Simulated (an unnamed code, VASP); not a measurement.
**One calculation of Ge, two programs**

```
CELL_PARAMETERS angstrom
3.41089 -7.06733 0.00000
3.41089 7.06733 0.00000
0.00000 0.00000 4.06884
ATOMIC_POSITIONS crystal
Ge 0.14846 0.48387 0.00000
Ge 0.85154 0.51613 0.00000
Ge 0.51613 0.85154 0.00000
Ge 0.48387 0.14846 0.00000
Ge 0.90443 0.72663 0.50000
Ge 0.09557 0.27337 0.50000
Ge 0.27337 0.09557 0.50000
Ge 0.72663 0.90443 0.50000
```

Alike in both runs: functional PBE; k mesh 6 × 6 × 10; occupations gaussian, width 0.1 eV; no spin polarisation.

The unnamed code relaxed the structure, and its values are those at the end. VASP's run is a single point on that final structure, the one shown.

```csv
,VASP,unnamed code
version,VASP 6.6.1,unnamed code
potentials or method,"VASP PAW PBE potentials, release 64 (Ge_d)","scalar-relativistic, plane waves, PAW"
plane-wave cutoff (eV),520,420
valence electrons in the cell,112,112
```

|  | VASP | unnamed code | unnamed code less VASP |
| --- | --- | --- | --- |
| gap on the k mesh at the Fermi level (eV) | 0.02 | 0.02 | -0.001 |
| least direct gap on the mesh (eV) | 0.02 | 0.02 | -0.001 |
| pressure (GPa) | 0.0 | 0.0 | +0.04 |

Cost of the runs:

|  | unnamed code | VASP |
| --- | --- | --- |
| wall time | 229 s | not given |
| run on | 1 thread | 4 cores (one MPI rank each) |
| processor | Arm Neoverse V1 | virtual AMD Turin |
| launch command | `dft run input.yaml --threads 1 --pin off --max-ram 2560MiB --backend cpu --events-out ev --progress --plain --runs-dir out` | `mpirun -np 4 vasp_std > vasp.out` |

Each time is that of a single run on a shared host, so it is rough. The unnamed code's time covers its whole relaxation, of 3 steps. The unnamed code was a development build. These times show the scale of the cost.
